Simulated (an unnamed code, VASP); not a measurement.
## Two plane-wave programs on SiGe3

```xyz
4
Lattice="2.9559 -4.1803 0.0000 2.9559 4.1803 0.0000 0.0000 0.0000 2.9559" Properties=species:S:1:pos:R:3 pbc="T T T"
Si    0.0000    0.0000    0.0000
Ge    2.9559    0.0000    0.0000
Ge    1.4780    2.0901    1.4780
Ge    1.4780   -2.0901    1.4780
```

Alike in both runs: task relaxation of cell and atoms; functional PBE; k mesh 10 × 10 × 16; occupations gaussian, width 0.1 eV; no spin polarisation.

|  | VASP | unnamed code |
| --- | --- | --- |
| version | VASP 6.6.1 | unnamed code |
| potentials or method | VASP PAW PBE potentials, release 64 (Si, Ge_d) | scalar-relativistic, plane waves, PAW |
| plane-wave cutoff (eV) | 600 | 420 |
| valence electrons in the cell | 46 | 46 |

The unnamed code gave:

| Item | Value |
| --- | --- |
| gap on the k mesh at the Fermi level, each at its own relaxed structure (eV) | none |
| relaxed volume (Å³/atom) | 18.47 |
| relaxed length of the cell vector where the two differ most in proportion (Å) | 2.896 |

Task: Which values does VASP return?

Result: gap on the k mesh at the Fermi level, each at its own relaxed structure (eV): none; relaxed volume (Å³/atom): 18.49; relaxed length of the cell vector where the two differ most in proportion (Å): 2.899.

A gap of «none» marks a metal or a gap that the smearing closes.

Noted on VASP's run: too few bands were computed for a metal, which touches its energy and stress.

How long it took:

|  | VASP | unnamed code |
| --- | --- | --- |
| wall time | not given | 6.1 min |
| run on | 1 core | 1 thread |
| processor | Intel Xeon 8259CL | Intel Xeon at 2.7 GHz |
| launch command | `mpirun -np 1 vasp_std > vasp.out` | `dft run input.yaml --threads 1 --pin off --max-ram 2560MiB --backend cpu --events-out ev --progress --plain --runs-dir out` |

Each run was timed once on a shared host, so it is rough. The unnamed code's time covers its whole relaxation, of 11 steps. The unnamed code was a development build. These times show the scale of the cost.
